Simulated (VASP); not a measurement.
Runs of VASP 6.6.1 on In. The structure is that of space group Fm-3m (No. 225), or close to it. The cells are those of the table. This isn't the form of In at room conditions, which is tetragonal.

```tsv
level	cell	k mesh	cutoff (eV)	gap on the mesh (eV)	pressure (GPa)
PBE	a = 3.347 Å, angles 60.0°, 1 atom	8 × 8 × 8	500	none	1.4
PBE	a = 3.332 Å, angles 60.0°, 1 atom	8 × 8 × 8	500	none	2.0
r2SCAN	a = 3.376 Å, angles 60.0°, 1 atom	16 × 16 × 16	550	none	-1.2
PBE	a = 3.388 Å, angles 60.0°, 1 atom	8 × 8 × 8	500	none	(a)
r2SCAN	a = 3.388 Å, angles 60.0°, 1 atom	16 × 16 × 16	550	none	(b)
```

Alike in all rows: task single point; potentials or basis VASP PAW PBE potentials, release 64 (In_d); no spin polarisation; smearing gaussian 0.05 eV.

Fill in the values left out.

(a) 0.0; (b) -1.6.

Caveats: spin-orbit coupling is left out, which moves the levels of the heavy elements; the PAW data sets were made with another functional, which shifts forces and pressure a little (at least some runs).

A k mesh can miss the band edges, and the runs leave out spin-orbit coupling on In.

A gap of «none» marks levels without a gap at the run's occupations.

Wall times: PBE single point (3 runs), 3.2 to 5.4 s each; r2SCAN single point (2 runs), 1.8 min each. They ran on one MPI rank of Intel Xeon Platinum 8488C (Sapphire Rapids). Launch command: `mpirun -np 1 vasp_std > vasp.out`. Each time covers all that its run computed. The hosts were shared with other jobs, which can slow a run.
